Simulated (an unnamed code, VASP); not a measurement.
## MoS2 in VASP and in the unnamed code

```
CELL_PARAMETERS angstrom
3.16900 0.00000 0.00000
-1.58450 2.74443 0.00000
0.00000 0.00000 54.70859
ATOMIC_POSITIONS crystal
S 0.33333 0.66667 0.32625
S 0.33333 0.66667 0.38332
S 0.66667 0.33333 0.43676
S 0.66667 0.33333 0.49378
S 0.33333 0.66667 0.54722
S 0.33333 0.66667 0.60429
Mo 0.66667 0.33333 0.35480
Mo 0.33333 0.66667 0.46527
Mo 0.66667 0.33333 0.57574
```

Alike in both runs: functional PBE; dispersion D3(BJ); k mesh 12 × 12 × 1; occupations gaussian, width 0.02 eV; no spin polarisation.

The unnamed code relaxed the structure, and its values are those at the end. VASP's run is a single point on that final structure, the one shown.

|  | VASP | unnamed code |
| --- | --- | --- |
| version | VASP 6.6.1 | unnamed code |
| potentials or method | VASP PAW PBE potentials, release 64 (S, Mo_sv) | plane-wave PAW, scalar-relativistic |
| plane-wave cutoff (eV) | 400 | 420 |
| valence electrons in the cell | 78 | 78 |

The unnamed code gave:

| Item | Value |
| --- | --- |
| gap on the k mesh at the Fermi level (eV) | 0.99 |
| rms of the force components (eV/Å) | 0.001 |

Task: Which values does VASP return?

Result: gap on the k mesh at the Fermi level (eV): 1.00; rms of the force components (eV/Å): 0.006.

The unnamed code's warnings: slab cell height set, stress scf threshold loose.

How long it took:

- unnamed code: 17 s of wall time on 8 threads of an Intel Xeon 6975P-C (Granite Rapids), started by `dft run input.yaml --threads 8 --pin off --max-ram 20480MiB --backend cpu --events-out ev --progress --plain --runs-dir out`.

Each run was timed once on a host shared with other jobs, which can slow it. The unnamed code's time covers its whole relaxation, of 5 steps. The unnamed code was a development build.
